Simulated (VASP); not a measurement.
# Cl2 in VASP: a series of runs

The runs below take Cl2 through single point, relaxation of the atoms, with PBEsol, LDA, B3LYP.

Everything below comes from runs of VASP 6.6.1. Logs are shortened: lines on timing, memory, paths and dates and some standing lists are left out, and cuts for length are marked.

### 1 The cell of the first run

The cell holds a molecule in a box, 2 atoms: a = 12.000 Å, b = 12.500 Å, c = 13.000 Å, α = 90.00°, β = 90.00°, γ = 90.00°.

### 2 Single point, PBEsol

Input file INCAR:

```
  PREC = Accurate
  ENCUT = 400
  EDIFF = 1E-6
  ISMEAR = 0
  SIGMA = 0.01
  LREAL = False
  LASPH = True
  NELM = 120
  ALGO = Normal
  ISIF = 2
  LWAVE = False
  LCHARG = True
  GGA = PS
  LELF = True
  LVHAR = True
  NBANDS = 14
  GGA_COMPAT = False
  NELMDL = -8
```

Input file KPOINTS:

```
Automatic mesh
0
Gamma
  1 1 1
```

Input file POSCAR:

```
Cl
1.0
   12.0000000000      0.0000000000      0.0000000000
    0.0000000000     12.5000000000      0.0000000000
    0.0000000000      0.0000000000     13.0000000000
Cl
2
Direct
    0.4500000000      0.4700000000      0.4234983843
    0.4500000000      0.4700000000      0.5765016157
```

Potentials or basis: VASP PAW PBE potentials, release 64 (Cl).

Command:

```bash
> cat potpaw_PBE.64/Cl/POTCAR > POTCAR
> mpirun -np 1 vasp_gam > vasp.out
```

OUTCAR:

```text
PREC = Accurate
   ENCUT = 400
   EDIFF = 1E-6
   ISMEAR = 0
   LREAL = False
   LASPH = True
   NELM = 120
   ISIF = 2
   GGA = PS
   NELMDL = -8

 ion  position               nearest neighbor table
   1  0.450  0.470  0.423-   2 1.99
   2  0.450  0.470  0.577-   1 1.99

  LATTYP: Found a simple orthorhombic cell.
 ALAT       =    12.0000000000
 B/A-ratio  =     1.0416666667
 C/A-ratio  =     1.0833333333

  Lattice vectors:

 A1 = (  12.0000000000,   0.0000000000,   0.0000000000)
 A2 = (   0.0000000000,  12.5000000000,   0.0000000000)
 A3 = (   0.0000000000,   0.0000000000,  13.0000000000)

Analysis of symmetry for initial positions (statically):
=====================================================================
 Subroutine PRICEL returns:
 Original cell was already a primitive cell.

 Routine SETGRP: Setting up the symmetry group for a
 simple orthorhombic supercell.

 Subroutine GETGRP returns: Found  8 space group operations
 (whereof  2 operations were pure point group operations)
 out of a pool of  8 trial point group operations.

The static configuration has the point symmetry C_1h.
 The point group associated with its full space group is D_2h.

Analysis of symmetry for dynamics (positions and initial velocities):
=====================================================================
 Subroutine PRICEL returns:
 Original cell was already a primitive cell.

 Routine SETGRP: Setting up the symmetry group for a
 simple orthorhombic supercell.

 Subroutine GETGRP returns: Found  8 space group operations
 (whereof  2 operations were pure point group operations)
 out of a pool of  8 trial point group operations.

The dynamic configuration has the point symmetry C_1h.
 The point group associated with its full space group is D_2h.

 Subroutine INISYM returns: Found  8 space group operations
 (whereof  2 operations are pure point group operations),
 and found     1 'primitive' translations

----------------------------------------------------------------------------------------

                                     Primitive cell

  volume of cell :    1950.0000

  direct lattice vectors                    reciprocal lattice vectors
    12.000000000  0.000000000  0.000000000     0.083333333  0.000000000  0.000000000
     0.000000000 12.500000000  0.000000000     0.000000000  0.080000000  0.000000000
     0.000000000  0.000000000 13.000000000     0.000000000  0.000000000  0.076923077

  length of vectors
    12.000000000 12.500000000 13.000000000     0.083333333  0.080000000  0.076923077

  position of ions in fractional coordinates (direct lattice)
     0.450000000  0.470000000  0.423498384
     0.450000000  0.470000000  0.576501616

  ion indices of the primitive-cell ions
   primitive index   ion index
                 1           1
                 2           2

----------------------------------------------------------------------------------------

 KPOINTS: Automatic mesh

Automatic generation of k-mesh.
 Grid dimensions read from file:
 generate k-points for:    1    1    1

 Generating k-lattice:

  Cartesian coordinates                     Fractional coordinates (reciprocal lattice)
     0.083333333  0.000000000  0.000000000     1.000000000  0.000000000  0.000000000
     0.000000000  0.080000000  0.000000000     0.000000000  1.000000000  0.000000000
     0.000000000  0.000000000  0.076923077     0.000000000  0.000000000  1.000000000

  Length of vectors
     0.083333333  0.080000000  0.076923077

  Shift w.r.t. Gamma in fractional coordinates (k-lattice)
     0.000000000  0.000000000  0.000000000

 Subroutine IBZKPT returns following result:
 ===========================================

 Found      1 irreducible k-points:

 Following reciprocal coordinates:
            Coordinates               Weight
  0.000000  0.000000  0.000000      1.000000
   k-points           NKPTS =      1   k-points in BZ     NKDIM =      1   number of bands    NBANDS=     14
   number of dos      NEDOS =    301   number of ions     NIONS =      2
   total plane-waves  NPLWV = 604800
   dimension x,y,z NGX =    80 NGY =   84 NGZ =   90
   dimension x,y,z NGXF=   160 NGYF=  168 NGZF=  180
   ions per type =               2
   NGX,Y,Z   is equivalent  to a cutoff of  11.08, 11.17, 11.51 a.u.
   NGXF,Y,Z  is equivalent  to a cutoff of  22.17, 22.34, 23.02 a.u.
 SYSTEM =  unknown system
   PREC   = accura    normal or accurate (medium, high low for compatibility)
   ISTART =      0    job   : 0-new  1-cont  2-samecut
   ICHARG =      2    charge: 1-file 2-atom 10-const
   ISPIN  =      1    spin polarized calculation?
   LNONCOLLINEAR =      F non collinear calculations
   LSORBIT =      F    spin-orbit coupling
   LASPH  =      T    aspherical Exc in radial PAW
   ENCUT  =  400.0 eV  29.40 Ry    5.42 a.u.  19.57 20.38 21.20*2*pi/ulx,y,z
   NELM   =    120;   NELMIN=  2; NELMDL= -8     # of ELM steps
   EDIFF  = 0.1E-05   stopping-criterion for ELM
   LREAL  =      F    real-space projection
   EDIFFG = 0.1E-04   stopping-criterion for IOM
   NSW    =      0    number of steps for IOM
   IBRION =     -1    ionic relax: 0-MD 1-quasi-New 2-CG
   NFREE  =      0    steps in history (QN), initial steepest desc. (CG)
   ISIF   =      2    stress and relaxation
   ISYM   =      2    0-nonsym 1-usesym 2-fastsym
   POTIM  = 0.5000    time-step for ionic-motion
   TEBEG  =    0.0;   TEEND  =   0.0 temperature during run
   PSTRESS=    0.0 pullay stress
   NELECT =      14.0000    total number of electrons
   NUPDOWN=      -1.0000    fix difference up-down
   EMIN   =  10.00;   EMAX   =-10.00  energy-range for DOS
   EFERMI =   0.00;   METHOD = LEGACY
   ISMEAR =     0;   SIGMA  =   0.01  broadening in eV -4-tet -1-fermi 0-gaus
   EFERMI_NEDOS =   21; number of points for ismear=-14 and -15
   IALGO  =     38    algorithm
   IMIX   =      4    mixing-type and parameters
     AMIX     =   0.40;   BMIX     =  1.00
     AMIX_MAG =   1.60;   BMIX_MAG =  1.00
  volume/ion in A,a.u.               =     975.00      6579.62
  Fermi-wavevector in a.u.,A,eV,Ry     =   0.315820  0.596813  1.357074  0.099742
  Thomas-Fermi vector in A             =   1.198322
   LORBIT       =      0    0 simple, 1 ext, 2 COOP (PROOUT), +10 PAW based schemes
   GGA     = PS    functional components
   LHFCALC =     F    Hartree Fock is set to
   AEXX    =    0.0000 exact exchange contribution
   IVDW    =     0    specifies the selected vdW correction
   LEPSILON=     F    determine dielectric tensor
   LRPA    =     F    only Hartree local field effects (RPA)
 non-spin polarized calculation
 Gauss-broadening in eV      SIGMA  =   0.01
  energy-cutoff  :      400.00
  volume of cell :     1950.00
 maximum number of plane-waves:     17695
 NGX is ok and might be reduce to    80

 number of electron      14.0000007 magnetization

 Free energy of the ion-electron system (eV)
  ---------------------------------------------------
  ext. energy  EPLUGINS =         0.00000000
  ---------------------------------------------------
  free energy    TOTEN  =        -3.84567933 eV

  energy without entropy =       -3.84567933  energy(sigma->0) =       -3.84567933

 E-fermi :  -7.0153     XC(G=0):  -0.4929

 val. band max:       -7.0663114863   @ k =   0.0000   0.0000   0.0000
 cond. band min:      -4.0050262634   @ k =   0.0000   0.0000   0.0000
 fundamental gap:      3.0612852228
 Fermi energy:        -7.0153129373

 k-point     1 :       0.0000    0.0000    0.0000
  band No.  band energies     occupation
      1     -23.3499      2.00000
      2     -19.0284      2.00000
      3     -11.7875      2.00000
      4      -9.7794      2.00000
      5      -9.7794      2.00000
      6      -7.0663      2.00000
      7      -7.0663      2.00000
      8      -4.0050      0.00000
      9      -0.2736      0.00000
     10       0.6170      0.00000
     11       0.7068      0.00000
     12       0.7954      0.00000
     13       0.8592      0.00000
     14       0.9124      0.00000

------------------------ aborting loop because EDIFF is reached ----------------------------------------

  FORCE on cell =-STRESS in cart. coord.  units (eV):
  Direction    XX          YY          ZZ          XY          YZ          ZX
  --------------------------------------------------------------------------------------
  -------------------------------------------------------------------------------------
  Total       -0.0174149     -0.0171295     -0.3718997      0.0000000      0.0000000      0.0000000
  in kB       -0.0143086     -0.0140741     -0.3055637      0.0000000      0.0000000      0.0000000
  external PRESSURE =      -0.1113155 kB  Pullay stress =       0.0000000 kB

 VOLUME and BASIS-vectors are now :
 -----------------------------------------------------------------------------
  energy-cutoff  :      400.00
  volume of cell :     1950.00
      direct lattice vectors                 reciprocal lattice vectors
    12.000000000  0.000000000  0.000000000     0.083333333  0.000000000  0.000000000
     0.000000000 12.500000000  0.000000000     0.000000000  0.080000000  0.000000000
     0.000000000  0.000000000 13.000000000     0.000000000  0.000000000  0.076923077

 POSITION                                       TOTAL-FORCE (eV/Angst)
 -----------------------------------------------------------------------------------
      5.40000      5.87500      5.50548         0.000000      0.000000      0.175352
      5.40000      5.87500      7.49452         0.000000      0.000000     -0.175352
 -----------------------------------------------------------------------------------
    total drift:                                0.000000     -0.000016      0.000000

  FREE ENERGIE OF THE ION-ELECTRON SYSTEM (eV)
  ---------------------------------------------------
  free  energy   TOTEN  =        -3.8456793279 eV

  energy  without entropy=       -3.8456793279  energy(sigma->0) =       -3.84567933
```

Wall time 3.5 min (1 thread of Intel Xeon (Emerald Rapids), shared host); peak memory 0.93 GiB.

Results:

```yaml
Free_energy: -3.8457 eV
Largest_force: 0.175 eV/Å
Gap_between_the_frontier_levels: 3.06 eV
```

Forces in eV/Å, atoms in the order of the input:
```
Cl   0.000  0.000  0.175
Cl   0.000  0.000 -0.175
```

Levels at points of the mesh, in eV from the valence-band top:
```tsv
k point	band 4	band 5	band 6	band 7	band 8	band 9	band 10	band 11
(0.00, 0.00, 0.00)	-2.71	-2.71	0.00	0.00	3.06	6.79	7.68	7.77
```

Caveat: the PAW data sets were made with another functional, which shifts forces and pressure a little.

### 3 Relaxation of the atoms, LDA

Input file INCAR:

```
SYSTEM = Cl
PREC = Accurate ; ENCUT = 450
EDIFF = 1E-7 ; ISMEAR = 0
SIGMA = 0.01 ; LREAL = .False.
LASPH = .True. ; NELM = 120
ALGO = Normal ; ISIF = 2
LWAVE = .False. ; LCHARG = .False.
IBRION = 2 ; NSW = 80
EDIFFG = -0.01 ; GGA_COMPAT = .False.
NELMIN = 4 ; NELMDL = -8
```

Input file KPOINTS:

```
regular mesh
0
Gamma
  1 1 1
  0 0 0
```

Input file POSCAR:

```
Cl
1.0
   12.0000000000      0.0000000000      0.0000000000
    0.0000000000     12.5000000000      0.0000000000
    0.0000000000      0.0000000000     13.0000000000
Cl
2
Direct
    0.4500000000      0.4700000000      0.4230769231
    0.4500000000      0.4700000000      0.5769230769
```

Potentials or basis: VASP PAW LDA potentials, release 64 (Cl).

Command:

```bash
> cat potpaw_LDA.64/Cl/POTCAR > POTCAR
> mpirun -np 1 vasp_gam > vasp.out
```

OUTCAR:

```text
SYSTEM = Cl
   PREC = Accurate
   ENCUT = 450
   EDIFF = 1E-7
   ISMEAR = 0
   LREAL = .False.
   LASPH = .True.
   NELM = 120
   ISIF = 2
   IBRION = 2
   NSW = 80
   EDIFFG = -0.01
   NELMIN = 4
   NELMDL = -8

 ion  position               nearest neighbor table
   1  0.450  0.470  0.423-   2 2.00
   2  0.450  0.470  0.577-   1 2.00

  LATTYP: Found a simple orthorhombic cell.
 ALAT       =    12.0000000000
 B/A-ratio  =     1.0416666667
 C/A-ratio  =     1.0833333333

  Lattice vectors:

[... 163 lines left out ...]
  Direction    XX          YY          ZZ          XY          YZ          ZX
  --------------------------------------------------------------------------------------
  -------------------------------------------------------------------------------------
  Total       -0.0348128     -0.0350346     -1.1366732      0.0000000      0.0000000      0.0000000
  in kB       -0.0286032     -0.0287854     -0.9339241      0.0000000      0.0000000      0.0000000
  external PRESSURE =      -0.3304376 kB  Pullay stress =       0.0000000 kB
[... 59 lines left out ...]
--------------------------------------- Ionic step        3  -------------------------------------------

 number of electron      14.0000004 magnetization

 Free energy of the ion-electron system (eV)
  ---------------------------------------------------
  ext. energy  EPLUGINS =         0.00000000
  ---------------------------------------------------
  free energy    TOTEN  =        -3.98803879 eV

  energy without entropy =       -3.98803879  energy(sigma->0) =       -3.98803879

 E-fermi :  -7.1252     XC(G=0):  -0.4849

 val. band max:       -7.1755339308   @ k =   0.0000   0.0000   0.0000
 cond. band min:      -4.0940910392   @ k =   0.0000   0.0000   0.0000
 fundamental gap:      3.0814428916
 Fermi energy:        -7.1251745344

 k-point     1 :       0.0000    0.0000    0.0000
  band No.  band energies     occupation
      1     -23.5663      2.00000
      2     -19.0462      2.00000
      3     -11.9758      2.00000
      4      -9.9902      2.00000
      5      -9.9902      2.00000
      6      -7.1755      2.00000
      7      -7.1755      2.00000
      8      -4.0941      0.00000
      9      -0.3173      0.00000
     10       0.5662      0.00000
     11       0.7220      0.00000
[... 27 lines left out ...]
  FREE ENERGIE OF THE ION-ELECTRON SYSTEM (eV)
  ---------------------------------------------------
  free  energy   TOTEN  =        -3.9880387895 eV

  energy  without entropy=       -3.9880387895  energy(sigma->0) =       -3.98803879

 reached required accuracy - stopping structural energy minimisation
```

OSZICAR:

```text
N       E                     dE             d eps       ncg     rms          rms(c)
DAV:   1     0.159745745278E+03    0.15975E+03   -0.27728E+03    22   0.646E+02
DAV:   2     0.647581429497E+02   -0.94988E+02   -0.92107E+02    36   0.906E+01
DAV:   3     0.677460522907E+00   -0.64081E+02   -0.64005E+02    36   0.102E+02
[... 57 lines left out ...]
DAV:  12    -0.398803707109E+01   -0.22478E-05   -0.59429E-08    25   0.139E-03    0.232E-04
DAV:  13    -0.398803807742E+01   -0.10063E-05   -0.72907E-09    33   0.732E-04    0.478E-04
DAV:  14    -0.398803856607E+01   -0.48865E-06   -0.36412E-10    25   0.420E-04    0.219E-04
DAV:  15    -0.398803871813E+01   -0.15207E-06    0.67354E-09    17   0.179E-04    0.395E-05
DAV:  16    -0.398803878946E+01   -0.71322E-07    0.65969E-09    17   0.158E-04
   3 F= -.39880388E+01 E0= -.39880388E+01  d E =-.811680E-02
```

Run time: 2.8 min. Hardware: 1 thread of Intel Xeon (Emerald Rapids), shared host; peak memory 0.69 GiB.

Results:

| Item | Value |
| --- | --- |
| Free energy | -3.9880 eV |
| Energy gained by relaxing | 4.1 meV/atom |
| Ionic steps | 3 |
| Gap between the frontier levels | 3.08 eV |

The path:
| step | energy change (eV) | largest force (eV/Å) | pressure (GPa) |
| --- | --- | --- | --- |
| 1 | 0.0000 | 0.5508 | -0.03 |
| 2 | -0.0018 | 0.5274 | 0.03 |
| 3 | -0.0081 | 0.0001 | 0.00 |

Final structure:
```
CELL_PARAMETERS angstrom
12.00000 0.00000 0.00000
0.00000 12.50000 0.00000
0.00000 0.00000 13.00000
ATOMIC_POSITIONS crystal
Cl 0.45000 0.47000 0.42418
Cl 0.45000 0.47000 0.57582
```

Levels at points of the mesh, in eV from the valence-band top:
```csv
k point,band 4,band 5,band 6,band 7,band 8,band 9,band 10,band 11
"(0.00, 0.00, 0.00)",-2.81,-2.81,0.00,0.00,3.08,6.86,7.74,7.90
```

(Continued in part 2 of 2.)
